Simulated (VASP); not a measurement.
# TaS2 (n.a): single point with PBEsol

TaS2 (n.a), a slab with vacuum:

```
S Ta
1.0
     3.25004    0.00000    0.00000
    -1.62502    2.81462    0.00000
     0.00000    0.00000   24.92000
S Ta
2 1
Direct
  0.66667 0.33333 0.31340
  0.66667 0.33333 0.43970
  0.33333 0.66667 0.37674
```

```json
{
  "Program": "VASP 6.6.1",
  "Task": "single point",
  "Functional": "PBEsol",
  "Potentials or basis": "VASP PAW PBE potentials, release 64 (S, Ta_pv)",
  "Cutoff": "400 eV",
  "k mesh": "12 × 12 × 1",
  "Occupations": "gaussian, width 0.04 eV",
  "Spin": "no spin polarisation"
}
```

The largest force is 0.119 eV/Å.

Forces in eV/Å, atoms in the order of the input:
```
S    0.000  0.000  0.056
S    0.000  0.000  0.063
Ta   0.000  0.000 -0.119
```

Levels at points of the mesh, in eV from the Fermi level:
```
           k point  band 8  band 9  band 10  band 11  band 12  band 13  band 14  band 15
(0.00, 0.00, 0.00)   -2.23   -1.65    -1.04    -1.04     0.91     3.55     3.55     3.60
(0.50, 0.00, 0.00)   -3.84   -2.80    -1.62    -0.97    -0.26     4.08     4.40     4.63
```

Run time: 2.1 min on 1 thread of Intel Xeon 8259CL (shared host), peak memory 0.31 GiB.

Caveat: the PAW data sets were made with another functional, which shifts forces and pressure a little; spin-orbit coupling is left out, which moves the levels of the heavy elements.
